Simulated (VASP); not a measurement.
Fe, 4 atoms in the cell. It takes space group Fm-3m (No. 225, cubic). The conventional cell has a = 3.701 Å, b = 3.701 Å, c = 3.701 Å, α = 90.00°, β = 90.00°, γ = 90.00°. Fe (site symmetry m-3m) has 12 Fe at 2.62 Å within 3.5 Å. This isn't the form of Fe at room conditions, which is bcc.

```yaml
Program: VASP 6.6.1
Task: single point
Functional: LDA
Potentials_or_basis: VASP PAW LDA potentials, release 64 (Fe)
Cutoff: 540 eV
k_mesh: 3 × 3 × 3
Occupations: gaussian, width 0.1 eV
Spin: non-collinear spin, typed start
Starting_moments: "[[0.637, -0.326, 0.546], [-0.606, -1.366, 0.129], [-1.285, -0.412, -1.338], [-1.228, -0.209, -1.157]] μB"
Dipole_correction: no
Second_try: not_converged
Further_INCAR_settings: ALGO = All; EDIFF = 1e-06; NBANDS = 46
```

Potentials or basis: VASP PAW LDA potentials, release 64 (Fe).

Command:

```bash
$ cat potpaw_LDA.64/Fe/POTCAR > POTCAR
$ mpirun -np 4 vasp_ncl > vasp.out
```

Hardware: 4 MPI ranks on AMD EPYC 7R13 Processor (Zen 3) (shared host).

Estimate the wall time of this run.

Run time: 5.4 min on 4 MPI ranks on AMD EPYC 7R13 Processor (Zen 3), on a shared host, peak memory 0.25 GiB a rank. Counts: scf iterations 130, k points 14.
